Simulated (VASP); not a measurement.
Here is a VASP 6.6.1 calculation.

File POSCAR:

```
CoPdO2
1.0
    1.3354020000      2.4495710000     -0.0595320000
   -1.4333010000      2.5060930000     -0.0327510000
   -0.0234710000     -1.7635030000      6.0278950000
Pd Co O
1 1 2
Direct
    0.9805660000      0.0136370000      0.0158910000
    0.5076760000      0.4453560000      0.5019890000
    0.0269280000      0.1935300000      0.3582090000
    0.9177200000      0.9295890000      0.6645610000
```

File INCAR.step1:

```
SYSTEM = CoPdO2
ALGO = Normal
EDIFF = 1E-5
ENCUT = 660
GGA = PE
GGA_COMPAT = .FALSE.
ISMEAR = 0
LASPH = .TRUE.
LCHARG = .FALSE.
LDAU = .TRUE.
LDAUJ = 0 0.9 0
LDAUL = -1 2 -1
LDAUTYPE = 1
LDAUU = 0 4.23 0
LMAXMIX = 4
LREAL = .FALSE.
LWAVE = .TRUE.
NBANDS = 24
NELM = 200
PREC = Accurate
SIGMA = 0.0469
```

The input INCAR.step2:

```
SYSTEM = CoPdO2
ALGO = Normal
EDIFF = 1E-6
ENCUT = 660
GGA_COMPAT = .FALSE.
ISIF = 2
ISMEAR = 0
ISTART = 1
LASPH = .TRUE.
LCHARG = .FALSE.
LDAU = .TRUE.
LDAUJ = 0 0.9 0
LDAUL = -1 2 -1
LDAUPRINT = 1
LDAUTYPE = 1
LDAUU = 0 4.23 0
LMAXMIX = 4
LMIXTAU = .TRUE.
LREAL = .FALSE.
LWAVE = .FALSE.
METAGGA = R2SCAN
NBANDS = 24
NELM = 200
PREC = Accurate
SIGMA = 0.0469
```

Contents of KPOINTS:

```
Automatic mesh
0
Gamma
  8 7 3
  0.5 0 0
```

Potentials or basis: VASP PAW PBE potentials, release 64 (Pd, Co, O).

Launch:

```console
$ cat potpaw_PBE.64/Pd/POTCAR potpaw_PBE.64/Co/POTCAR potpaw_PBE.64/O/POTCAR > POTCAR
$ cp INCAR.step1 INCAR
$ mpirun -np 1 vasp_std > vasp.out
$ cp INCAR.step2 INCAR
$ mpirun -np 1 vasp_std > vasp.out
```

(1) Predict the band gap on the k mesh.

(2) What does it give for the largest force?

(3) What does it give for the pressure?

Results:

(1) zero (an odd number of electrons rules out a gap without spin polarisation).

(2) 8.087 eV/Å.

(3) 16.9 GPa.

Caveat: the stress differs along the axes, from 9 to 29 GPa; the PAW data sets were made with another functional, which shifts forces and pressure a little; an odd number of electrons without spin polarisation forces a metal; a magnetic or distorted state may lie lower; the run has no spin polarisation; U without spin polarisation on a metal has little footing.

Cost: the r2SCAN+U single point behind this (4 atoms in its input) took 11 min (wall time) on one MPI rank of virtual AMD Turin. The host was shared with other jobs.
